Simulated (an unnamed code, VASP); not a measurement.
**One calculation of W4C, two programs**

```xyz
5
Lattice="3.1545 0.0000 0.0000 0.0000 3.1545 0.0000 0.0000 0.0000 21.5976" Properties=species:S:1:pos:R:3 pbc="T T T"
W     1.5773    1.5773    4.0000
W     0.0000    0.0000    5.5773
W     1.5773    1.5773    7.2121
W     0.0000    0.0000    8.5976
C     0.0000    1.0515   10.7376
```

Alike in both runs: task single point; functional PBEsol; k mesh 8 × 8 × 1; occupations gaussian, width 0.1 eV; collinear spin.

|  | VASP | unnamed code |
| --- | --- | --- |
| version | VASP 6.6.1 | unnamed code |
| potentials or method | VASP PAW PBE potentials, release 64 (W_sv, C) | scalar-relativistic, plane waves, PAW |
| plane-wave cutoff (eV) | 520 | 420 |
| valence electrons in the cell | 60 | 60 |

```tsv
	VASP	unnamed code	unnamed code less VASP
gap on the k mesh at the Fermi level (eV)	none	none	-
rms of the force components (eV/Å)	1.738	1.734	-0.0041
net moment per atom (μB)	0.14	0.14	+0.001
size of the moment on the site where the two differ most (μB)	0.32	0.47	+0.149
```

VASP's potentials were made for PBE, not for PBEsol, and the unnamed code warns of the same on its side. Site moments also hang on the region over which each program counts them. Atom by atom the forces differ by 0.016 eV/Å (rms over components). A gap of «none» marks a metal or a gap that the smearing closes.

Spin-orbit coupling is off throughout.

Run times:

- unnamed code: 83 s of wall time on 1 thread of an Arm Neoverse V1, started by `dft run input.yaml --threads 1 --pin off --max-ram 3072MiB --backend cpu --events-out ev --progress --plain --runs-dir out`.

Each run was timed once on a host shared with other jobs, which can slow it. A time includes anything else that the run computed. The unnamed code was a development build. These times show the scale of the cost.
